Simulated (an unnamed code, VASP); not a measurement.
# C in VASP and in the unnamed code

```xyz
4
Lattice="2.3797 0.0000 0.0000 -1.1899 2.0609 0.0000 0.0000 0.0000 3.9637" Properties=species:S:1:pos:R:3 pbc="T T T"
C     0.0000    1.3739    0.2490
C     1.1899    0.6870    2.2309
C     0.0000    1.3739    1.7328
C     1.1899    0.6870    3.7147
```

Alike in both runs: task single point; functional LDA; k mesh 13 × 13 × 7; occupations fermi-dirac, width 0.05 eV; no spin polarisation.

```csv
,VASP,unnamed code
version,VASP 6.6.1,unnamed code
potentials or method,"VASP PAW LDA potentials, release 64 (C), cutoff 520 eV","plane waves (420 eV) with PAW, scalar-relativistic"
valence electrons in the cell,16,16
```

VASP gave:

```
gap on the k mesh at the Fermi level (eV) : 2.68
```

Problem. Which values does the unnamed code return?

Solution. gap on the k mesh at the Fermi level (eV): 2.70.

LDA's correlation is that of Perdew and Zunger in VASP and of Perdew and Wang (1992) in the unnamed code.
